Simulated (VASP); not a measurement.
# GaN (F-43m) in VASP: notebook

GaN is run at these levels: r2SCAN+rVV10; tasks: single point.

Program: VASP 6.6.1. These are calculated values, not measurements. Logs are shortened: lines on timing, memory, paths and dates and some standing lists are left out, and cuts for length are marked.

## Step 1: The cell of the first run

It takes space group F-43m (No. 216, cubic). The conventional cell has a = 4.489 Å, b = 4.489 Å, c = 4.489 Å, α = 90.00°, β = 90.00°, γ = 90.00°. Ga (site symmetry -43m) has 4 N at 1.94 Å within 2.6 Å. Within 2.6 Å of N (site symmetry -43m) lie 4 Ga at 1.94 Å.

## Step 2: Single point, r2SCAN+rVV10

POSCAR

```
GaN
1.0
    0.0000000000      2.2443977324      2.2443977324
    2.2443977324      0.0000000000      2.2443977324
    2.2443977324      2.2443977324      0.0000000000
Ga N
1 1
Direct
    0.0000000000      0.0000000000      0.0000000000
    0.2500000000      0.2500000000      0.2500000000
```

INCAR.step1

```
SYSTEM = GaN
PREC = Accurate ; ENCUT = 660
ISMEAR = 0 ; SIGMA = 0.02
LREAL = .False. ; LASPH = .True.
NELM = 120 ; NBANDS = 16
GGA = PE ; ALGO = Normal
EDIFF = 1E-5 ; LWAVE = .True.
LCHARG = .False. ; GGA_COMPAT = .False.
```

INCAR.step2

```
SYSTEM = GaN
PREC = Accurate ; ENCUT = 660
EDIFF = 1E-6 ; ISMEAR = 0
SIGMA = 0.02 ; LREAL = .False.
LASPH = .True. ; NELM = 120
ALGO = Normal ; ISIF = 2
LWAVE = .False. ; LCHARG = .False.
METAGGA = R2SCAN ; LMIXTAU = .True.
LUSE_VDW = .True. ; IVDW_NL = 2
BPARAM = 11.95 ; CPARAM = 0.0093
NBANDS = 16 ; ISTART = 1
GGA_COMPAT = .False.
```

KPOINTS

```
Automatic mesh
0
Gamma
  10 10 10
  0 0 0
```

Potentials or basis: VASP PAW PBE potentials, release 64 (Ga_d, N).

On the command line:

```bash
$ cat potpaw_PBE.64/Ga_d/POTCAR potpaw_PBE.64/N/POTCAR > POTCAR
$ cp INCAR.step1 INCAR
$ mpirun -np 1 vasp_std > vasp.out
$ cp INCAR.step2 INCAR
$ mpirun -np 1 vasp_std > vasp.out
```

OUTCAR:

```text
SYSTEM = GaN
   PREC = Accurate
   ENCUT = 660
   EDIFF = 1E-6
   ISMEAR = 0
   LREAL = .False.
   LASPH = .True.
   NELM = 120
   ISIF = 2
   METAGGA = R2SCAN
   IVDW_NL = 2
   BPARAM = 11.95
   ISTART = 1

 ion  position               nearest neighbor table
   1  0.000  0.000  0.000-   2 1.94   2 1.94   2 1.94   2 1.94
   2  0.250  0.250  0.250-   1 1.94   1 1.94   1 1.94   1 1.94

  LATTYP: Found a face centered cubic cell.
 ALAT       =     4.4887954648

  Lattice vectors:

 A1 = (   0.0000000000,   2.2443977324,   2.2443977324)
 A2 = (   2.2443977324,   0.0000000000,   2.2443977324)
 A3 = (   2.2443977324,   2.2443977324,   0.0000000000)

Analysis of symmetry for initial positions (statically):
=====================================================================
 Subroutine PRICEL returns:
 Original cell was already a primitive cell.

 Routine SETGRP: Setting up the symmetry group for a
 face centered cubic supercell.

 Subroutine GETGRP returns: Found 24 space group operations
 (whereof 24 operations were pure point group operations)
 out of a pool of 48 trial point group operations.

The static configuration has the point symmetry T_d .

Analysis of symmetry for dynamics (positions and initial velocities):
=====================================================================
 Subroutine PRICEL returns:
 Original cell was already a primitive cell.

 Routine SETGRP: Setting up the symmetry group for a
 face centered cubic supercell.

 Subroutine GETGRP returns: Found 24 space group operations
 (whereof 24 operations were pure point group operations)
 out of a pool of 48 trial point group operations.

The dynamic configuration has the point symmetry T_d .

 Subroutine INISYM returns: Found 24 space group operations
 (whereof 24 operations are pure point group operations),
 and found     1 'primitive' translations

----------------------------------------------------------------------------------------

                                     Primitive cell

  volume of cell :      22.6115

  direct lattice vectors                    reciprocal lattice vectors
     0.000000000  2.244397732  2.244397732    -0.222776914  0.222776914  0.222776914
     2.244397732  0.000000000  2.244397732     0.222776914 -0.222776914  0.222776914
     2.244397732  2.244397732  0.000000000     0.222776914  0.222776914 -0.222776914

  length of vectors
     3.174057713  3.174057713  3.174057713     0.385860933  0.385860933  0.385860933

  position of ions in fractional coordinates (direct lattice)
     0.000000000  0.000000000  0.000000000
     0.250000000  0.250000000  0.250000000

  ion indices of the primitive-cell ions
   primitive index   ion index
                 1           1
                 2           2

----------------------------------------------------------------------------------------

 KPOINTS: Automatic mesh

Automatic generation of k-mesh.
 Grid dimensions read from file:
 generate k-points for:   10   10   10

 Generating k-lattice:

  Cartesian coordinates                     Fractional coordinates (reciprocal lattice)
    -0.022277691  0.022277691  0.022277691     0.100000000  0.000000000  0.000000000
     0.022277691 -0.022277691  0.022277691     0.000000000  0.100000000  0.000000000
     0.022277691  0.022277691 -0.022277691     0.000000000  0.000000000  0.100000000

  Length of vectors
     0.038586093  0.038586093  0.038586093

  Shift w.r.t. Gamma in fractional coordinates (k-lattice)
     0.000000000  0.000000000  0.000000000

 Subroutine IBZKPT returns following result:
 ===========================================

 Found     47 irreducible k-points:

 Following reciprocal coordinates:
            Coordinates               Weight
  0.000000  0.000000  0.000000      1.000000
  0.100000  0.000000  0.000000      8.000000
  0.200000  0.000000  0.000000      8.000000
  0.300000  0.000000  0.000000      8.000000
  0.400000  0.000000  0.000000      8.000000
  0.500000  0.000000  0.000000      4.000000
[... 16 lines left out ...]
  0.300000  0.300000  0.000000      6.000000
  0.400000  0.300000  0.000000     24.000000
 [... further k-points ...]
   k-points           NKPTS =     47   k-points in BZ     NKDIM =     47   number of bands    NBANDS=     16
   number of dos      NEDOS =    301   number of ions     NIONS =      2
   total plane-waves  NPLWV =  21952
   dimension x,y,z NGX =    28 NGY =   28 NGZ =   28
   dimension x,y,z NGXF=    56 NGYF=   56 NGZF=   56
   ions per type =               1   1
   NGX,Y,Z   is equivalent  to a cutoff of  14.67, 14.67, 14.67 a.u.
   NGXF,Y,Z  is equivalent  to a cutoff of  29.33, 29.33, 29.33 a.u.
 SYSTEM =  GaN
   PREC   = accura    normal or accurate (medium, high low for compatibility)
   ISTART =      1    job   : 0-new  1-cont  2-samecut
   ICHARG =      0    charge: 1-file 2-atom 10-const
   ISPIN  =      1    spin polarized calculation?
   LNONCOLLINEAR =      F non collinear calculations
   LSORBIT =      F    spin-orbit coupling
   LASPH  =      T    aspherical Exc in radial PAW
   ENCUT  =  660.0 eV  48.51 Ry    6.96 a.u.   6.65  6.65  6.65*2*pi/ulx,y,z
   NELM   =    120;   NELMIN=  2; NELMDL=  0     # of ELM steps
   EDIFF  = 0.1E-05   stopping-criterion for ELM
   LREAL  =      F    real-space projection
   EDIFFG = 0.1E-04   stopping-criterion for IOM
   NSW    =      0    number of steps for IOM
   IBRION =     -1    ionic relax: 0-MD 1-quasi-New 2-CG
   NFREE  =      0    steps in history (QN), initial steepest desc. (CG)
   ISIF   =      2    stress and relaxation
   ISYM   =      2    0-nonsym 1-usesym 2-fastsym
   POTIM  = 0.5000    time-step for ionic-motion
   TEBEG  =    0.0;   TEEND  =   0.0 temperature during run
   PSTRESS=    0.0 pullay stress
   NELECT =      18.0000    total number of electrons
   NUPDOWN=      -1.0000    fix difference up-down
   EMIN   =  10.00;   EMAX   =-10.00  energy-range for DOS
   EFERMI =   0.00;   METHOD = LEGACY
   ISMEAR =     0;   SIGMA  =   0.02  broadening in eV -4-tet -1-fermi 0-gaus
   EFERMI_NEDOS =   21; number of points for ismear=-14 and -15
   IALGO  =     38    algorithm
   IMIX   =      4    mixing-type and parameters
     AMIX     =   0.40;   BMIX     =  1.00
     AMIX_MAG =   1.60;   BMIX_MAG =  1.00
  volume/ion in A,a.u.               =      11.31        76.29
  Fermi-wavevector in a.u.,A,eV,Ry     =   1.517245  2.867178 31.321071  2.302034
  Thomas-Fermi vector in A             =   2.626527
   LORBIT       =      0    0 simple, 1 ext, 2 COOP (PROOUT), +10 PAW based schemes
   METAGGA = R2SCAN    functional components
   LHFCALC =     F    Hartree Fock is set to
   AEXX    =    0.0000 exact exchange contribution
   IVDW_NL    =     2    kernel type
   BPARAM     =11.9500
   IVDW    =     0    specifies the selected vdW correction
   LEPSILON=     F    determine dielectric tensor
   LRPA    =     F    only Hartree local field effects (RPA)
 non-spin polarized calculation
 Gauss-broadening in eV      SIGMA  =   0.02
  energy-cutoff  :      660.00
  volume of cell :       22.61
 maximum number of plane-waves:       893
   NGX = 13   NGY = 13   NGZ = 13

 number of electron      18.0000004 magnetization

 Free energy of the ion-electron system (eV)
  ---------------------------------------------------
  ext. energy  EPLUGINS =         0.00000000
  ---------------------------------------------------
  free energy    TOTEN  =       -21.40216118 eV

  energy without entropy =      -21.40216118  energy(sigma->0) =      -21.40216118

 E-fermi :   5.2816     XC(G=0): -12.7575

 val. band max:        5.1337259717   @ k =   0.0000   0.0000   0.0000
 cond. band min:       7.3001698780   @ k =   0.0000   0.0000   0.0000
 fundamental gap:      2.1664439063
 Fermi energy:         5.2816274661

 k-point     1 :       0.0000    0.0000    0.0000
  band No.  band energies     occupation
      1     -11.7109      2.00000
      2      -8.6857      2.00000
      3      -8.6857      2.00000
      4      -8.6857      2.00000
      5      -8.3204      2.00000
      6      -8.3204      2.00000
[... 8 lines left out ...]
     15      24.8992      0.00000
     16      24.8992      0.00000

 k-point     2 :       0.1000    0.0000    0.0000
  band No.  band energies     occupation
      1     -11.5968      2.00000
      2      -8.6709      2.00000
      3      -8.6709      2.00000
      4      -8.6465      2.00000
      5      -8.3217      2.00000
      6      -8.3217      2.00000
[... 8 lines left out ...]
     15      23.4855      0.00000
     16      23.5776      0.00000

 k-point     3 :       0.2000    0.0000    0.0000
  band No.  band energies     occupation
      1     -11.3034      2.00000
      2      -8.6362      2.00000
      3      -8.6362      2.00000
      4      -8.4883      2.00000
      5      -8.3205      2.00000
      6      -8.3205      2.00000
[... 8 lines left out ...]
     15      22.6955      0.00000
     16      22.6955      0.00000

 k-point     4 :       0.3000    0.0000    0.0000
  band No.  band energies     occupation
      1     -10.9709      2.00000
      2      -8.6040      2.00000
      3      -8.6040      2.00000
      4      -8.3071      2.00000
      5      -8.3071      2.00000
      6      -8.1145      2.00000
[... 8 lines left out ...]
     15      23.2664      0.00000
     16      23.2664      0.00000
[... 324 lines left out ...]
 k-point    22 :      -0.2000    0.2000    0.0000
  band No.  band energies     occupation
      1     -10.8678      2.00000
      2      -8.5832      2.00000
      3      -8.5725      2.00000
      4      -8.3434      2.00000
      5      -8.3398      2.00000
      6      -7.9417      2.00000
[... 8 lines left out ...]
     15      23.5465      0.00000
     16      26.7976      0.00000

 k-point    23 :       0.3000    0.3000    0.0000
  band No.  band energies     occupation
      1     -10.7668      2.00000
      2      -8.5110      2.00000
      3      -8.4796      2.00000
      4      -8.4796      2.00000
      5      -8.2666      2.00000
      6      -7.9384      2.00000
[... 8 lines left out ...]
     15      28.0547      0.00000
     16      28.8167      0.00000

 k-point    24 :       0.4000    0.3000    0.0000
  band No.  band energies     occupation
      1     -10.6138      2.00000
      2      -8.5297      2.00000
      3      -8.4410      2.00000
      4      -8.4381      2.00000
      5      -8.2563      2.00000
      6      -7.5181      2.00000
[... 8 lines left out ...]
     15      28.5538      0.00000
     16      28.6599      0.00000

 [... further k-points ...]

------------------------ aborting loop because EDIFF is reached ----------------------------------------

  FORCE on cell =-STRESS in cart. coord.  units (eV):
  Direction    XX          YY          ZZ          XY          YZ          ZX
  --------------------------------------------------------------------------------------
  -------------------------------------------------------------------------------------
  Total        0.1649328      0.1649328      0.1649328      0.0000000      0.0000000     -0.0000000
  in kB       11.6865966     11.6865966     11.6865966      0.0000000      0.0000000     -0.0000000
  external PRESSURE =      11.6865966 kB  Pullay stress =       0.0000000 kB

 VOLUME and BASIS-vectors are now :
 -----------------------------------------------------------------------------
  energy-cutoff  :      660.00
  volume of cell :       22.61
      direct lattice vectors                 reciprocal lattice vectors
     0.000000000  2.244397732  2.244397732    -0.222776914  0.222776914  0.222776914
     2.244397732  0.000000000  2.244397732     0.222776914 -0.222776914  0.222776914
     2.244397732  2.244397732  0.000000000     0.222776914  0.222776914 -0.222776914

 POSITION                                       TOTAL-FORCE (eV/Angst)
 -----------------------------------------------------------------------------------
      0.00000      0.00000      0.00000        -0.000000      0.000000     -0.000000
      1.12220      1.12220      1.12220         0.000000     -0.000000      0.000000
 -----------------------------------------------------------------------------------
    total drift:                               -0.000002     -0.000002     -0.000001

  FREE ENERGIE OF THE ION-ELECTRON SYSTEM (eV)
  ---------------------------------------------------
  free  energy   TOTEN  =       -21.4021611802 eV

  energy  without entropy=      -21.4021611802  energy(sigma->0) =      -21.40216118
```

Run time: 4 min. Hardware: 1 thread of Intel Xeon 8481C, shared host; peak memory 0.27 GiB.

Results:

```
Free energy            : -21.4022 eV
Pressure               : 1.2 GPa
Band gap on the k mesh : 2.17 eV
```

Caveat: the PAW data sets were made with another functional, which shifts forces and pressure a little.

## Step 3: Single point, r2SCAN+rVV10

POSCAR

```
GaN
1.0
    0.0000000000      2.2443977331      2.2443977331
    2.2443977331      0.0000000000      2.2443977331
    2.2443977331      2.2443977331      0.0000000000
Ga N
1 1
Direct
    0.0000000000      0.0000000000      0.0000000000
    0.2500000000      0.2500000000      0.2500000000
```

INCAR.step1 is that of step 2.

INCAR.step2 is that of step 2.

KPOINTS is that of step 2.

Potentials or basis: VASP PAW PBE potentials, release 64 (Ga_d, N).

On the command line:

```bash
$ cat potpaw_PBE.64/Ga_d/POTCAR potpaw_PBE.64/N/POTCAR > POTCAR
$ cp INCAR.step1 INCAR
$ mpirun -np 1 vasp_std > vasp.out
$ cp INCAR.step2 INCAR
$ mpirun -np 1 vasp_std > vasp.out
```

It took 2.1 min on 1 thread of Intel Xeon 8481C, shared host; peak memory 0.28 GiB.

Results (log left out):

```yaml
Free_energy: -21.4022 eV
Pressure: 1.2 GPa
Band_gap_on_the_k_mesh: 2.17 eV
```

Levels at points of the mesh, in eV from the valence-band top:
| k point | band 6 | band 7 | band 8 | band 9 | band 10 | band 11 | band 12 | band 13 |
| --- | --- | --- | --- | --- | --- | --- | --- | --- |
| (0.00, 0.00, 0.00) | -13.45 | 0.00 | 0.00 | 0.00 | 2.17 | 11.07 | 11.07 | 11.07 |
| (0.50, 0.00, 0.00) | -12.33 | -7.25 | -1.01 | -1.01 | 5.22 | 9.47 | 11.04 | 11.04 |
| (0.50, 0.50, 0.00) | -11.96 | -6.28 | -2.83 | -2.83 | 3.72 | 7.29 | 12.62 | 15.05 |

Caveat: the PAW data sets were made with another functional, which shifts forces and pressure a little.
